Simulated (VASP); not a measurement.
Wanted: the native input for a VASP 6.6.1 run.

| Property | Result |
| --- | --- |
| Task | single point |
| Functional | r2SCAN |
| Potentials or basis | VASP PAW PBE potentials, release 64 (Sn_d, O) |
| Cutoff | 520 eV |
| k mesh | 12 × 12 × 1 |
| Occupations | gaussian, width 0.01 eV |
| Spin | no spin polarisation |
| Dipole correction | yes |
| Further INCAR settings | ALGO = Normal; EDIFF = 1e-07; NBANDS = 20 |

The system is SnO2, a slab with vacuum.

```xyz
3
Lattice="3.0621 0.0000 0.0000 -1.5310 2.6519 0.0000 0.0000 0.0000 28.8864" Properties=species:S:1:pos:R:3 pbc="T T T"
Sn    0.0000    1.7679    9.0000
O     1.5310    0.8840   10.2075
O     1.5310    0.8840    7.7925
```

The input as run:

POSCAR

```
SnO2
1.0
    3.0620985284      0.0000000000      0.0000000000
   -1.5310492642      2.6518551145      0.0000000000
    0.0000000000      0.0000000000     28.8864204808
Sn O
1 2
Direct
    0.3333333333      0.6666666667      0.3115650832
    0.6666666667      0.3333333333      0.3533667819
    0.6666666667      0.3333333333      0.2697633845
```

INCAR.step1

```
SYSTEM = SnO2
PREC = Accurate ; ENCUT = 520
ISMEAR = 0 ; SIGMA = 0.01
LREAL = .False. ; LASPH = .True.
NELM = 60 ; LDIPOL = .True.
IDIPOL = 3 ; DIPOL = 0.5 0.5 0.312
NBANDS = 20 ; GGA = PE
ALGO = Normal ; EDIFF = 1E-4
LWAVE = .True. ; LCHARG = .False.
```

INCAR.step2

```
SYSTEM = SnO2
PREC = Accurate ; ENCUT = 520
EDIFF = 1E-7 ; ISMEAR = 0
SIGMA = 0.01 ; LREAL = .False.
LASPH = .True. ; NELM = 60
ALGO = Normal ; ISIF = 2
LWAVE = .False. ; LCHARG = .True.
LDIPOL = .True. ; IDIPOL = 3
DIPOL = 0.5 0.5 0.312 ; METAGGA = R2SCAN
LMIXTAU = .True. ; LELF = .True.
LVHAR = .True. ; LVACPOTAV = .True.
NBANDS = 20 ; ISTART = 1
```

KPOINTS

```
Automatic mesh
0
Gamma
  12 12 1
  0 0 0
```

Potentials or basis: VASP PAW PBE potentials, release 64 (Sn_d, O).

Launch:

```console
$ cat potpaw_PBE.64/Sn_d/POTCAR potpaw_PBE.64/O/POTCAR > POTCAR
$ cp INCAR.step1 INCAR
$ mpirun -np 1 vasp_std > vasp.out
$ cp INCAR.step2 INCAR
$ mpirun -np 1 vasp_std > vasp.out
```

It gave:

```yaml
Largest_force: 0.113 eV/Å
Band_gap_on_the_k_mesh: 1.02 eV (least direct gap 1.75 eV)
Ionisation_potential_of_the_upper_face: 8.86 eV
```

Caveat: the PAW data sets were made with another functional, which shifts forces and pressure a little; spin-orbit coupling is left out, which moves the levels of the heavy elements.

Run time: 4.1 min on 1 thread of Intel(R) Xeon(R) 6975P-C (Granite Rapids) (shared host), peak memory 0.42 GiB.
